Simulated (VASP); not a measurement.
Here is a VASP 6.6.1 calculation.

INCAR

```
ALGO = Normal
EDIFF = 1E-6
ENCUT = 500
GGA = PE
GGA_COMPAT = F
ISIF = 2
ISMEAR = 0
LASPH = T
LCHARG = F
LREAL = F
LWAVE = F
NBANDS = 16
NELM = 120
PREC = Accurate
SIGMA = 0.02
```

Contents of KPOINTS:

```
k-points
0
Gamma
  8 8 8
```

The input POSCAR:

```
ZnSe
1.0
    0.0000000000      2.8664357651      2.8664357651
    2.8664357651      0.0000000000      2.8664357651
    2.8664357651      2.8664357651      0.0000000000
Zn Se
1 1
Direct
    0.0000000000      0.0000000000      0.0000000000
    0.2500000000      0.2500000000      0.2500000000
```

Potentials or basis: VASP PAW PBE potentials, release 64 (Zn, Se).

Launch:

```sh
$ cat potpaw_PBE.64/Zn/POTCAR potpaw_PBE.64/Se/POTCAR > POTCAR
$ mpirun -np 1 vasp_std > vasp.out
```

Q: Estimate the band gap on the k mesh.

A: 1.15 eV.

Q: Predict the pressure.

A: 0.2 GPa.

The PBE single point behind this (2 atoms in its input) took 31 s (wall time) on one MPI rank of Intel Xeon 8481C. The host was shared with other jobs.
